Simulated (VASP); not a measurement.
# S (Fddd) in VASP: a series of runs, part 2 of 2

VASP 6.6.1. The steps go on from the part before.

### Step 3. Single point, r2SCAN

Input file POSCAR:

```
S
1.0
    0.0000000000      6.6626542530     12.3322686850
    5.3738956142      0.0000000000     12.3322686850
    5.3738956142      6.6626542530      0.0000000000
S
32
Direct
    0.0775042823      0.2695360200      0.2721293843
    0.3808303134      0.2721293843      0.2695360200
    0.2721293843      0.3808303134      0.0775042823
    0.2695360200      0.0775042823      0.3808303134
    0.1724957177      0.9804639800      0.9778706157
    0.8691696866      0.9778706157      0.9804639800
    0.9778706157      0.8691696866      0.1724957177
    0.9804639800      0.1724957177      0.8691696866
    0.3142250972      0.4436977612      0.3882350155
    0.8538421261      0.3882350155      0.4436977612
    0.3882350155      0.8538421261      0.3142250972
    0.4436977612      0.3142250972      0.8538421261
    0.9357749028      0.8063022388      0.8617649845
    0.3961578739      0.8617649845      0.8063022388
    0.8617649845      0.3961578739      0.9357749028
    0.8063022388      0.9357749028      0.3961578739
    0.5063079311      0.3973533682      0.2926047843
    0.8037339163      0.2926047843      0.3973533682
    0.2926047843      0.8037339163      0.5063079311
    0.3973533682      0.5063079311      0.8037339163
    0.7436920689      0.8526466318      0.9573952157
    0.4462660837      0.9573952157      0.8526466318
    0.9573952157      0.4462660837      0.7436920689
    0.8526466318      0.7436920689      0.4462660837
    0.4472093283      0.5622293021      0.1135705470
    0.8769908226      0.1135705470      0.5622293021
    0.1135705470      0.8769908226      0.4472093283
    0.5622293021      0.4472093283      0.8769908226
    0.8027906717      0.6877706979      0.1364294530
    0.3730091774      0.1364294530      0.6877706979
    0.1364294530      0.3730091774      0.8027906717
    0.6877706979      0.8027906717      0.3730091774
```

Input file INCAR.step1:

```
PREC = Accurate
ENCUT = 520
ISMEAR = 0
SIGMA = 0.05
LREAL = Auto
LASPH = T
NELM = 100
NBANDS = 118
GGA = PE
ALGO = Normal
EDIFF = 1E-4
LWAVE = T
LCHARG = F
LUSENCCL = F
```

Input file INCAR.step2:

```
PREC = Accurate
ENCUT = 520
EDIFF = 1E-6
ISMEAR = 0
SIGMA = 0.05
LREAL = Auto
LASPH = T
NELM = 100
ALGO = Normal
ISIF = 2
LWAVE = F
LCHARG = F
METAGGA = R2SCAN
LMIXTAU = T
NBANDS = 118
ISTART = 1
LUSENCCL = F
```

Input file KPOINTS:

```
regular mesh
0
Gamma
  4 4 4
```

Potentials or basis: VASP PAW PBE potentials, release 64 (S).

Command:

```bash
$ cat potpaw_PBE.64/S/POTCAR > POTCAR
$ cp INCAR.step1 INCAR
$ mpirun -np 1 vasp_std > vasp.out
$ cp INCAR.step2 INCAR
$ mpirun -np 1 vasp_std > vasp.out
```

OUTCAR:

```text
PREC = Accurate
   ENCUT = 520
   EDIFF = 1E-6
   ISMEAR = 0
   LREAL = Auto
   LASPH = T
   NELM = 100
   ISIF = 2
   METAGGA = R2SCAN
   ISTART = 1

 ion  position               nearest neighbor table
   1  0.078  0.270  0.272-   4 2.05  10 2.06
   2  0.381  0.272  0.270-   3 2.05   9 2.06
   3  0.272  0.381  0.078-   2 2.05  12 2.06
   4  0.270  0.078  0.381-   1 2.05  11 2.06
   5  0.172  0.980  0.978-   8 2.05  14 2.06
[... 2280 lines left out ...]
  -------------------------------------------------------------------------------------
  Total       -1.7529534     -2.2651920     -2.4232241      0.0000000      0.0000000      0.0000000
  in kB       -3.1803249     -4.1096621     -4.3963745      0.0000000      0.0000000      0.0000000
  external PRESSURE =      -3.8954538 kB  Pullay stress =       0.0000000 kB

 VOLUME and BASIS-vectors are now :
 -----------------------------------------------------------------------------
  energy-cutoff  :      520.00
  volume of cell :      883.10
      direct lattice vectors                 reciprocal lattice vectors
     0.000000000  6.662654253 12.332268685    -0.093042373  0.075045167  0.040544040
     5.373895614  0.000000000 12.332268685     0.093042373 -0.075045167  0.040544040
     5.373895614  6.662654253  0.000000000     0.093042373  0.075045167 -0.040544040

 POSITION                                       TOTAL-FORCE (eV/Angst)
 -----------------------------------------------------------------------------------
      2.91085      2.32949      4.27979         0.027268      0.076706     -0.065179
      2.91085      4.33317      8.05247         0.027268     -0.076706      0.065179
      2.46304      2.32949      8.05247        -0.027268      0.076706      0.065179
      2.46304      4.33317      4.27979        -0.027268     -0.076706     -0.065179
     10.52389      7.66449     14.21861        -0.027268     -0.076706      0.065179
     10.52389     12.32347     22.77820        -0.027268      0.076706     -0.065179
[... 24 lines left out ...]
      6.31863      6.25770      6.28253        -0.071662     -0.032397     -0.064272
      6.31863      7.06761     18.38200        -0.071662      0.032397      0.064272
 -----------------------------------------------------------------------------------
    total drift:                                0.000000      0.000000      0.000000

  FREE ENERGIE OF THE ION-ELECTRON SYSTEM (eV)
  ---------------------------------------------------
  free  energy   TOTEN  =      -257.0578915432 eV

  energy  without entropy=     -257.0578915432  energy(sigma->0) =     -257.05789154
```

OUTCAR.step1:

```text
PREC = Accurate
   ENCUT = 520
   ISMEAR = 0
   LREAL = Auto
   LASPH = T
[... 2310 lines left out ...]
     10.52389      7.66449     14.21861         0.056340      0.057376     -0.051090
     10.52389     12.32347     22.77820         0.056340     -0.057376      0.051090
[... 24 lines left out ...]
      6.31863      6.25770      6.28253         0.071731      0.021664      0.058058
      6.31863      7.06761     18.38200         0.071731     -0.021664     -0.058058
 -----------------------------------------------------------------------------------
    total drift:                                0.000000      0.000000      0.000000

  FREE ENERGIE OF THE ION-ELECTRON SYSTEM (eV)
  ---------------------------------------------------
  free  energy   TOTEN  =      -131.7989798286 eV

  energy  without entropy=     -131.7989798286  energy(sigma->0) =     -131.79897983
```

Run time: 14 min. Hardware: 1 × NVIDIA H100 80GB with 1 thread of AMD EPYC 7R13 (Zen 3), shared host; peak memory 2.7 GiB.

What came out:

```yaml
Free_energy: -257.0579 eV
Pressure: -0.4 GPa
Largest_force: 0.104 eV/Å
Band_gap_on_the_k_mesh: 2.52 eV (least direct gap 2.66 eV)
```

Forces in eV/Å, atoms in the order of the input:
```
S    0.027  0.077 -0.065
S    0.027 -0.077  0.065
S   -0.027  0.077  0.065
S   -0.027 -0.077 -0.065
S   -0.027 -0.077  0.065
S   -0.027  0.077 -0.065
S    0.027 -0.077 -0.065
S    0.027  0.077  0.065
S   -0.095  0.003  0.029
S   -0.095 -0.003 -0.029
S    0.095  0.003 -0.029
S    0.095 -0.003  0.029
S    0.095 -0.003 -0.029
S    0.095  0.003  0.029
S   -0.095 -0.003  0.029
S   -0.095  0.003 -0.029
S   -0.003 -0.098 -0.036
S   -0.003  0.098  0.036
S    0.003 -0.098  0.036
S    0.003  0.098 -0.036
S    0.003  0.098  0.036
S    0.003 -0.098 -0.036
S   -0.003  0.098 -0.036
S   -0.003 -0.098  0.036
S   -0.072  0.032 -0.064
S   -0.072 -0.032  0.064
S    0.072  0.032  0.064
S    0.072 -0.032 -0.064
S    0.072 -0.032  0.064
S    0.072  0.032 -0.064
S   -0.072 -0.032 -0.064
S   -0.072  0.032  0.064
```

Stress tensor (GPa, compression positive):
```
-0.32  0.00  0.00
 0.00 -0.41  0.00
 0.00  0.00 -0.44
```

Caveat: the PAW data sets were made with another functional, which shifts forces and pressure a little. A k mesh can miss the band edges.

### Step 4. Single point, r2SCAN (31.71 Å³/atom)

This run uses another cell than the first one, of 31.71 Å³/atom.

Input file POSCAR:

```
S
1.0
    0.0000000000      7.1892605210     12.4218758519
    5.6816407853      0.0000000000     12.4218758519
    5.6816407853      7.1892605210      0.0000000000
S
32
Direct
    0.0826281300      0.2614201611      0.2777146650
    0.3782370439      0.2777146650      0.2614201611
    0.2777146650      0.3782370439      0.0826281300
    0.2614201611      0.0826281300      0.3782370439
    0.1673718700      0.9885798389      0.9722853350
    0.8717629561      0.9722853350      0.9885798389
    0.9722853350      0.8717629561      0.1673718700
    0.9885798389      0.1673718700      0.8717629561
    0.3153609736      0.4443877589      0.3708354450
    0.8694158225      0.3708354450      0.4443877589
    0.3708354450      0.8694158225      0.3153609736
    0.4443877589      0.3153609736      0.8694158225
    0.9346390264      0.8056122411      0.8791645550
    0.3805841775      0.8791645550      0.8056122411
    0.8791645550      0.3805841775      0.9346390264
    0.8056122411      0.9346390264      0.3805841775
    0.4986253135      0.4065500272      0.2767088184
    0.8181158408      0.2767088184      0.4065500272
    0.2767088184      0.8181158408      0.4986253135
    0.4065500272      0.4986253135      0.8181158408
    0.7513746865      0.8434499728      0.9732911816
    0.4318841592      0.9732911816      0.8434499728
    0.9732911816      0.4318841592      0.7513746865
    0.8434499728      0.7513746865      0.4318841592
    0.4472203437      0.5621275465      0.1060577563
    0.8845943535      0.1060577563      0.5621275465
    0.1060577563      0.8845943535      0.4472203437
    0.5621275465      0.4472203437      0.8845943535
    0.8027796563      0.6878724535      0.1439422437
    0.3654056465      0.1439422437      0.6878724535
    0.1439422437      0.3654056465      0.8027796563
    0.6878724535      0.8027796563      0.3654056465
```

Input file INCAR.step1:

```
SYSTEM = S
PREC     = Accurate       ! precision mode
ENCUT    = 520            ! plane-wave cutoff, eV
ISMEAR   = 0              ! smearing method
SIGMA    = 0.05           ! smearing width, eV
LREAL    = Auto         
LASPH    = .True.         ! aspherical terms in the spheres
NELM     = 60             ! most SCF steps
NBANDS   = 118            ! bands
GGA      = PE             ! functional
ALGO     = Normal         ! electronic algorithm
EDIFF    = 1E-4           ! SCF threshold, eV
LWAVE    = .True.         ! write WAVECAR
LCHARG   = .False.        ! write CHGCAR
LUSENCCL = .False.
```

Input file INCAR.step2:

```
SYSTEM = S
PREC     = Accurate       ! precision mode
ENCUT    = 520            ! plane-wave cutoff, eV
EDIFF    = 1E-6           ! SCF threshold, eV
ISMEAR   = 0              ! smearing method
SIGMA    = 0.05           ! smearing width, eV
LREAL    = Auto         
LASPH    = .True.         ! aspherical terms in the spheres
NELM     = 60             ! most SCF steps
ALGO     = Normal         ! electronic algorithm
ISIF     = 2              ! what is computed and relaxed
LWAVE    = .False.        ! write WAVECAR
LCHARG   = .False.        ! write CHGCAR
METAGGA  = R2SCAN         ! meta-GGA
LMIXTAU  = .True.       
NBANDS   = 118            ! bands
ISTART   = 1            
LUSENCCL = .False.
```

Input file KPOINTS:

```
regular mesh
0
Gamma
  4 4 4
  0 0 0
```

Potentials or basis: VASP PAW PBE potentials, release 64 (S).

Command:

```bash
$ cat potpaw_PBE.64/S/POTCAR > POTCAR
$ cp INCAR.step1 INCAR
$ mpirun -np 1 vasp_std > vasp.out
$ cp INCAR.step2 INCAR
$ mpirun -np 1 vasp_std > vasp.out
```

OUTCAR:

```text
SYSTEM = S
   PREC = Accurate
   ENCUT = 520
   EDIFF = 1E-6
   ISMEAR = 0
   LREAL = Auto
   LASPH = .True.
   NELM = 60
   ISIF = 2
   METAGGA = R2SCAN
   ISTART = 1

 ion  position               nearest neighbor table
   1  0.083  0.261  0.278-   4 2.06  10 2.06
   2  0.378  0.278  0.261-   3 2.06   9 2.06
   3  0.278  0.378  0.083-   2 2.06  12 2.06
   4  0.261  0.083  0.378-   1 2.06  11 2.06
   5  0.167  0.989  0.972-   8 2.06  14 2.06
   6  0.872  0.972  0.989-   7 2.06  13 2.06
[... 24 lines left out ...]
  31  0.144  0.365  0.803-  23 2.06  30 2.06
  32  0.688  0.803  0.365-  24 2.06  29 2.06

  LATTYP: Found a face centered orthorhombic cell.
 ALAT       =    11.3632815706
 B/A-ratio  =     1.2653493582
 C/A-ratio  =     2.1863184107

  Lattice vectors:

 A1 = (   0.0000000000,   7.1892605210,  12.4218758519)
 A2 = (   5.6816407853,   0.0000000000,  12.4218758519)
 A3 = (   5.6816407853,   7.1892605210,   0.0000000000)

Analysis of symmetry for initial positions (statically):
=====================================================================
 Subroutine PRICEL returns:
 Original cell was already a primitive cell.

 Routine SETGRP: Setting up the symmetry group for a
 face centered orthorhombic supercell.

 Subroutine GETGRP returns: Found  8 space group operations
 (whereof  4 operations were pure point group operations)
 out of a pool of  8 trial point group operations.

The static configuration has the point symmetry D_2 .
 The point group associated with its full space group is D_2h.

Analysis of symmetry for dynamics (positions and initial velocities):
=====================================================================
 Subroutine PRICEL returns:
 Original cell was already a primitive cell.

 Routine SETGRP: Setting up the symmetry group for a
 face centered orthorhombic supercell.

 Subroutine GETGRP returns: Found  8 space group operations
 (whereof  4 operations were pure point group operations)
 out of a pool of  8 trial point group operations.
[... 180 lines left out ...]
   METAGGA = R2SCAN    functional components
   LHFCALC =     F    Hartree Fock is set to
   AEXX    =    0.0000 exact exchange contribution
   IVDW    =     0    specifies the selected vdW correction
   LEPSILON=     F    determine dielectric tensor
   LRPA    =     F    only Hartree local field effects (RPA)
 non-spin polarized calculation
 Gauss-broadening in eV      SIGMA  =   0.05
  energy-cutoff  :      520.00
  volume of cell :     1014.79
 maximum number of plane-waves:     27363
 NGX is ok and might be reduce to   108

 number of electron     191.9999998 magnetization

 Free energy of the ion-electron system (eV)
  ---------------------------------------------------
  ext. energy  EPLUGINS =         0.00000000
  ---------------------------------------------------
  free energy    TOTEN  =      -256.88456072 eV

  energy without entropy =     -256.88456072  energy(sigma->0) =     -256.88456072

 E-fermi :   0.2847     XC(G=0):  -7.5827

 val. band max:        0.0120473802   @ k =   0.0000   0.0000   0.0000
 cond. band min:       2.8768637522   @ k =   0.0000   0.5000   0.5000
 fundamental gap:      2.8648163720
 Fermi energy:         0.2847300163

 k-point     1 :       0.0000    0.0000    0.0000
  band No.  band energies     occupation
      1     -16.7894      2.00000
      2     -16.7155      2.00000
      3     -16.7122      2.00000
      4     -16.7104      2.00000
      5     -15.9340      2.00000
      6     -15.9050      2.00000
[... 1987 lines left out ...]
    107       3.6582      0.00000
    108       3.6582      0.00000
 [bands above 108 left out]

------------------------ aborting loop because EDIFF is reached ----------------------------------------

  FORCE on cell =-STRESS in cart. coord.  units (eV):
  Direction    XX          YY          ZZ          XY          YZ          ZX
  --------------------------------------------------------------------------------------
  -------------------------------------------------------------------------------------
  Total       -4.6267466     -4.8625931     -4.9232513      0.0000000      0.0000000      0.0000000
  in kB       -7.3048469     -7.6772085     -7.7729775      0.0000000      0.0000000      0.0000000
  external PRESSURE =      -7.5850110 kB  Pullay stress =       0.0000000 kB

 VOLUME and BASIS-vectors are now :
 -----------------------------------------------------------------------------
  energy-cutoff  :      520.00
  volume of cell :     1014.79
      direct lattice vectors                 reciprocal lattice vectors
     0.000000000  7.189260521 12.421875852    -0.088002748  0.069548182  0.040251570
     5.681640785  0.000000000 12.421875852     0.088002748 -0.069548182  0.040251570
     5.681640785  7.189260521  0.000000000     0.088002748  0.069548182 -0.040251570

 POSITION                                       TOTAL-FORCE (eV/Angst)
 -----------------------------------------------------------------------------------
      3.06317      2.59060      4.27373         0.078191      0.108913     -0.068140
      3.06317      4.59866      8.14815         0.078191     -0.108913      0.068140
      2.61847      2.59060      8.14815        -0.078191      0.108913      0.068140
      2.61847      4.59866      4.27373        -0.078191     -0.108913     -0.068140
     11.14093      8.19329     14.35909        -0.078191     -0.108913      0.068140
     11.14093     13.37449     22.90654        -0.078191      0.108913     -0.068140
[... 24 lines left out ...]
      6.63721      6.80623      6.32706        -0.115815     -0.064493     -0.068675
      6.63721      7.57229     18.51670        -0.115815      0.064493      0.068675
 -----------------------------------------------------------------------------------
    total drift:                               -0.000000     -0.000000     -0.000000

  FREE ENERGIE OF THE ION-ELECTRON SYSTEM (eV)
  ---------------------------------------------------
  free  energy   TOTEN  =      -256.8845607206 eV

  energy  without entropy=     -256.8845607206  energy(sigma->0) =     -256.88456072
```

OUTCAR.step1:

```text
SYSTEM = S
   PREC = Accurate
   ENCUT = 520
   ISMEAR = 0
   LREAL = Auto
   LASPH = .True.
[... 2311 lines left out ...]
     11.14093     13.37449     22.90654         0.008844     -0.025944      0.055420
[... 24 lines left out ...]
      6.63721      6.80623      6.32706         0.025126     -0.010813      0.063825
      6.63721      7.57229     18.51670         0.025126      0.010813     -0.063825
 -----------------------------------------------------------------------------------
    total drift:                               -0.000000     -0.000000     -0.000000

  FREE ENERGIE OF THE ION-ELECTRON SYSTEM (eV)
  ---------------------------------------------------
  free  energy   TOTEN  =      -132.1887974310 eV

  energy  without entropy=     -132.1887974310  energy(sigma->0) =     -132.18879743
```

OSZICAR.step1:

```text
N       E                     dE             d eps       ncg     rms          rms(c)
DAV:   1     0.131032018272E+04    0.13103E+04   -0.77745E+04  4248   0.135E+03
DAV:   2     0.123483063559E+02   -0.12980E+04   -0.12607E+04  5582   0.245E+02
DAV:   3    -0.128456879281E+03   -0.14081E+03   -0.13933E+03  4888   0.897E+01
DAV:   4    -0.133085728051E+03   -0.46288E+01   -0.45951E+01  5676   0.170E+01
DAV:   5    -0.133251947877E+03   -0.16622E+00   -0.16593E+00  6152   0.320E+00    0.621E+01
DAV:   6    -0.132474776291E+03    0.77717E+00   -0.54875E-01  5040   0.169E+00    0.376E+01
DAV:   7    -0.132183828190E+03    0.29095E+00   -0.10079E+00  5344   0.223E+00    0.875E-01
DAV:   8    -0.132186243419E+03   -0.24152E-02   -0.65712E-02  5104   0.660E-01    0.597E-01
DAV:   9    -0.132187653565E+03   -0.14101E-02   -0.45809E-03  5728   0.158E-01    0.260E-01
DAV:  10    -0.132188605080E+03   -0.95152E-03   -0.79472E-04  5056   0.806E-02    0.907E-02
DAV:  11    -0.132188730473E+03   -0.12539E-03   -0.58693E-05  3304   0.249E-02    0.306E-02
DAV:  12    -0.132188797431E+03   -0.66958E-04   -0.74229E-05  3256   0.298E-02
   1 F= -.13218880E+03 E0= -.13218880E+03  d E =-.644745E-16
```

Run time: 14 min. Hardware: 1 × NVIDIA H100 80GB with 1 thread of AMD EPYC 7R13 (Zen 3), shared host; peak memory 2.9 GiB.

What came out:

```yaml
Free_energy: -256.8846 eV
Pressure: -0.8 GPa
Largest_force: 0.150 eV/Å
Band_gap_on_the_k_mesh: 2.86 eV (least direct gap 2.95 eV)
```

Forces in eV/Å, atoms in the order of the input:
```
S    0.078  0.109 -0.068
S    0.078 -0.109  0.068
S   -0.078  0.109  0.068
S   -0.078 -0.109 -0.068
S   -0.078 -0.109  0.068
S   -0.078  0.109 -0.068
S    0.078 -0.109 -0.068
S    0.078  0.109  0.068
S   -0.143  0.031  0.029
S   -0.143 -0.031 -0.029
S    0.143  0.031 -0.029
S    0.143 -0.031  0.029
S    0.143 -0.031 -0.029
S    0.143  0.031  0.029
S   -0.143 -0.031  0.029
S   -0.143  0.031 -0.029
S    0.052 -0.135 -0.030
S    0.052  0.135  0.030
S   -0.052 -0.135  0.030
S   -0.052  0.135 -0.030
S   -0.052  0.135  0.030
S   -0.052 -0.135 -0.030
S    0.052  0.135 -0.030
S    0.052 -0.135  0.030
S   -0.116  0.064 -0.069
S   -0.116 -0.064  0.069
S    0.116  0.064  0.069
S    0.116 -0.064 -0.069
S    0.116 -0.064  0.069
S    0.116  0.064 -0.069
S   -0.116 -0.064 -0.069
S   -0.116  0.064  0.069
```

Caveat: the PAW data sets were made with another functional, which shifts forces and pressure a little.
